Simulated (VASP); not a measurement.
# W12CO in VASP: single point with PBE+D3(BJ)

Aim: the single point of W12CO with PBE+D3(BJ).

Program: VASP 6.6.1. These are calculated values, not measurements. Logs are shortened: lines on timing, memory, paths and dates and some standing lists are left out, and cuts for length are marked.

### Step 1. The cell of the first run

The cell holds a slab with vacuum, 14 atoms: a = 5.472 Å, b = 5.472 Å, c = 23.413 Å, α = 90.00°, β = 90.00°, γ = 109.47°.

### Step 2. Single point, PBE+D3(BJ)

File INCAR:

```
ALGO     = Normal         # electronic algorithm
DIPOL    = 0.5 0.5 0.305
EDIFF    = 1E-6           # SCF threshold, eV
ENCUT    = 520            # plane-wave cutoff, eV
GGA      = PE             # functional
IDIPOL   = 3            
ISIF     = 2              # what is computed and relaxed
ISMEAR   = 0              # smearing method
IVDW     = 12             # dispersion correction
LASPH    = T              # aspherical terms in the spheres
LCHARG   = F              # write CHGCAR
LDIPOL   = T            
LREAL    = F              # projectors in reciprocal space
LWAVE    = F              # write WAVECAR
NBANDS   = 102            # bands
NELM     = 60             # most SCF steps
PREC     = Accurate       # precision mode
SIGMA    = 0.1            # smearing width, eV
```

File KPOINTS:

```
k-points
0
Gamma
  5 5 1
```

File POSCAR:

```
W12CO
1.0
    5.4724694858      0.0000000000      0.0000000000
   -1.8241564953      5.1594937110      0.0000000000
    0.0000000000      0.0000000000     23.4132206217
W O C
12 1 1
Direct
    0.2500000000      0.2500000000      0.1708436470
    0.2500000000      0.7500000000      0.1708436470
    0.7500000000      0.2500000000      0.1708436470
    0.7500000000      0.7500000000      0.1708436470
    0.0000000000      0.0000000000      0.2640140555
    0.0000000000      0.5000000000      0.2640140555
    0.5000000000      0.0000000000      0.2640140555
    0.5000000000      0.5000000000      0.2640140555
    0.2500000000      0.2500000000      0.3572007780
    0.2500000000      0.7500000000      0.3572007780
    0.7500000000      0.2500000000      0.3572007780
    0.7500000000      0.7500000000      0.3572007780
    0.3333333333      0.3333333333      0.5237733339
    0.3333333333      0.3333333333      0.5728908824
```

Potentials or basis: VASP PAW PBE potentials, release 64 (W_sv, O, C).

The run is started by

```
cat potpaw_PBE.64/W_sv/POTCAR potpaw_PBE.64/O/POTCAR potpaw_PBE.64/C/POTCAR > POTCAR
mpirun -np 1 vasp_std > vasp.out
```

OUTCAR:

```text
EDIFF = 1E-6
   ENCUT = 520
   GGA = PE
   ISIF = 2
   ISMEAR = 0
   IVDW = 12
   LASPH = T
   LREAL = F
   NELM = 60
   PREC = Accurate
 IVDW          = 12

 ion  position               nearest neighbor table
   1  0.250  0.250  0.171-   5 2.69   8 2.69   3 2.74   3 2.74   2 2.74   2 2.74   7 3.12   6 3.12
                             4 3.16   4 3.16
   2  0.250  0.750  0.171-   6 2.69   7 2.69   4 2.74   4 2.74   1 2.74   1 2.74   5 3.12   8 3.12
                             3 3.16   3 3.16
   3  0.750  0.250  0.171-   6 2.69   7 2.69   1 2.74   1 2.74   4 2.74   4 2.74   5 3.12   8 3.12
                             2 3.16   2 3.16
   4  0.750  0.750  0.171-   5 2.69   8 2.69   2 2.74   2 2.74   3 2.74   3 2.74   7 3.12   6 3.12
                             1 3.16   1 3.16
   5  0.000  0.000  0.264-   1 2.69   4 2.69   9 2.69  12 2.69   7 2.74   7 2.74   6 2.74   6 2.74
                             3 3.12   2 3.12  11 3.12  10 3.12   8 3.16   8 3.16
   6  0.000  0.500  0.264-   2 2.69   3 2.69  10 2.69  11 2.69   8 2.74   8 2.74   5 2.74   5 2.74
                             1 3.12   4 3.12   9 3.12  12 3.12   7 3.16   7 3.16
   7  0.500  0.000  0.264-   2 2.69   3 2.69  10 2.69  11 2.69   5 2.74   5 2.74   8 2.74   8 2.74
                             1 3.12   4 3.12   9 3.12  12 3.12   6 3.16   6 3.16
   8  0.500  0.500  0.264-   1 2.69   4 2.69   9 2.69  12 2.69   6 2.74   6 2.74   7 2.74   7 2.74
                             3 3.12   2 3.12  11 3.12  10 3.12   5 3.16   5 3.16
   9  0.250  0.250  0.357-   5 2.69   8 2.69  11 2.74  11 2.74  10 2.74  10 2.74   7 3.12   6 3.12
                            12 3.16  12 3.16
  10  0.250  0.750  0.357-   6 2.69   7 2.69  12 2.74  12 2.74   9 2.74   9 2.74   5 3.12   8 3.12
                            11 3.16  11 3.16
  11  0.750  0.250  0.357-   6 2.69   7 2.69   9 2.74   9 2.74  12 2.74  12 2.74   5 3.12   8 3.12
                            10 3.16  10 3.16
  12  0.750  0.750  0.357-   5 2.69   8 2.69  10 2.74  10 2.74  11 2.74  11 2.74   7 3.12   6 3.12
                             9 3.16   9 3.16
  13  0.333  0.333  0.524-  14 1.15
  14  0.333  0.333  0.573-  13 1.15

  LATTYP: Found a base centered orthorhombic cell.
 ALAT       =     6.3190634615
 B/A-ratio  =     1.4142135624
 C/A-ratio  =     3.7051725725

  Lattice vectors:

 A1 = (   5.4724694858,   0.0000000000,   0.0000000000)
 A2 = (  -1.8241564953,   5.1594937110,   0.0000000000)
 A3 = (   0.0000000000,   0.0000000000,  23.4132206217)

Analysis of symmetry for initial positions (statically):
=====================================================================
 Subroutine PRICEL returns:
 Original cell was already a primitive cell.

 Routine SETGRP: Setting up the symmetry group for a
 base centered orthorhombic supercell.

 Subroutine GETGRP returns: Found  2 space group operations
 (whereof  2 operations were pure point group operations)
 out of a pool of  8 trial point group operations.

[... 152 lines left out ...]
   LRPA    =     F    only Hartree local field effects (RPA)
 non-spin polarized calculation
 Gauss-broadening in eV      SIGMA  =   0.10
  energy-cutoff  :      520.00
  volume of cell :      661.08
 maximum number of plane-waves:     17825
 NGX is ok and might be reduce to    42

 dipolmoment           0.000000      0.000000     -0.002227 electrons x Angstroem

 number of electron     178.0000030 magnetization

 dipolmoment           0.000000      0.000000      0.015454 electrons x Angstroem

 Free energy of the ion-electron system (eV)
  ---------------------------------------------------
  ext. energy  EPLUGINS =         0.00000000
  ---------------------------------------------------
  free energy    TOTEN  =      -158.36933726 eV

  energy without entropy =     -158.29997475  energy(sigma->0) =     -158.33465600

 E-fermi :   0.1459     XC(G=0):  -5.3612

 val. band max:        0.1205391391   @ k =   0.0000   0.0000   0.0000
 cond. band min:       0.1574193135   @ k =  -0.4000   0.2000   0.0000
 fundamental gap:      0.0368801744
 Fermi energy:         0.1458893581

 k-point     1 :       0.0000    0.0000    0.0000
  band No.  band energies     occupation
      1     -73.9962      2.00000
      2     -73.9108      2.00000
      3     -73.9103      2.00000
      4     -73.8686      2.00000
      5     -73.7825      2.00000
      6     -73.7661      2.00000
[... 925 lines left out ...]
    100       1.3417      0.00000
    101       1.4658      0.00000
 [bands above 101 left out]

------------------------ aborting loop because EDIFF is reached ----------------------------------------

 vacuum level on the upper side and lower side of the slab       (xc-potential included)         0.042        -0.054

 Edisp (eV)   -5.40208

 E8    (eV) :    -2.8681

  FORCE on cell =-STRESS in cart. coord.  units (eV):
  Direction    XX          YY          ZZ          XY          YZ          ZX
  --------------------------------------------------------------------------------------
  -------------------------------------------------------------------------------------
  Total     -11.42261   -14.40616    -0.90013    -4.21938    -0.01534    -0.01084
  in kB     -27.68372   -34.91462    -2.18155   -10.22604    -0.03717    -0.02628
  external pressure =      -21.59 kB  Pullay stress =        0.00 kB

 VOLUME and BASIS-vectors are now :
 -----------------------------------------------------------------------------
  energy-cutoff  :      520.00
  volume of cell :      661.08
      direct lattice vectors                 reciprocal lattice vectors
     5.472469486  0.000000000  0.000000000     0.182732860  0.064605822  0.000000000
    -1.824156495  5.159493711  0.000000000     0.000000000  0.193817467  0.000000000
     0.000000000  0.000000000 23.413220622     0.000000000  0.000000000  0.042710912

 POSITION                                       TOTAL-FORCE (eV/Angst)
 -----------------------------------------------------------------------------------
      0.91208      1.28987      4.00000         0.001203      0.001702     -0.023957
     -0.00000      3.86962      4.00000         0.000131     -0.000859     -0.024946
      3.64831      1.28987      4.00000        -0.000854     -0.000163     -0.024946
      2.73623      3.86962      4.00000        -0.000545     -0.000771     -0.021937
      0.00000      0.00000      6.18142        -0.001221     -0.001726      0.014453
     -0.91208      2.57975      6.18142         0.001128      0.000283      0.006927
      2.73623      0.00000      6.18142        -0.000109      0.001158      0.006927
      1.82416      2.57975      6.18142        -0.000188     -0.000265      0.003982
      0.91208      1.28987      8.36322         0.004032      0.005702      0.059077
     -0.00000      3.86962      8.36322         0.001425     -0.000057      0.012936
      3.64831      1.28987      8.36322        -0.000529      0.001324      0.012936
      2.73623      3.86962      8.36322        -0.001030     -0.001456      0.021961
      1.21610      1.71983     12.26322        -0.004568     -0.006461      0.694187
      1.21610      1.71983     13.41322         0.001125      0.001591     -0.737600
 -----------------------------------------------------------------------------------
    total drift:                                0.000011      0.000016      0.000178

  FREE ENERGIE OF THE ION-ELECTRON SYSTEM (eV)
  ---------------------------------------------------
  free  energy   TOTEN  =      -163.7714138684 eV

  energy  without entropy=     -163.7020513677  energy(sigma->0) =     -163.73673262

 vacuum level on the upper side and lower side of the slab         5.090         4.992
```

stdout:

```text
POSCAR found type information on POSCAR W O C
 POSCAR found :  3 types and      14 ions
 scaLAPACK will be used
 LDA part: xc-table for (Slater+PW92), standard interpolation
 POSCAR, INCAR and KPOINTS ok, starting setup
 FFT: planning ... GRIDC
 FFT: planning ... GRID_SOFT
 FFT: planning ... GRID
 WAVECAR not read
 entering main loop
```

Wall time 52 min (1 thread of Intel Xeon 8259CL, shared host); peak memory 0.92 GiB.

What came out:

* Free energy: -163.7714 eV
* Largest force: 0.738 eV/Å
* Band gap on the k mesh: zero (bands 89 and 90 overlap by 1.19 eV)
* Dispersion energy per atom: -0.386 eV

Forces in eV/Å, atoms in the order of the input:
```
W    0.001  0.002 -0.024
W    0.000 -0.001 -0.025
W   -0.001  0.000 -0.025
W   -0.001 -0.001 -0.022
W   -0.001 -0.002  0.014
W    0.001  0.000  0.007
W    0.000  0.001  0.007
W    0.000  0.000  0.004
W    0.004  0.006  0.059
W    0.001  0.000  0.013
W   -0.001  0.001  0.013
W   -0.001 -0.001  0.022
O   -0.005 -0.006  0.694
C    0.001  0.002 -0.738
```

Levels at points of the mesh, in eV from the Fermi level:
```csv
k point,band 85,band 86,band 87,band 88,band 89,band 90,band 91,band 92,band 93,band 94
"(0.00, 0.00, 0.00)",0.04,0.04,0.38,0.73,0.74,1.45,1.45,1.54,1.55,1.55
```

Caveat: spin-orbit coupling is left out, which moves the levels of the heavy elements.

The gap in the log of VASP goes by the Fermi energy; the results here count the filled bands.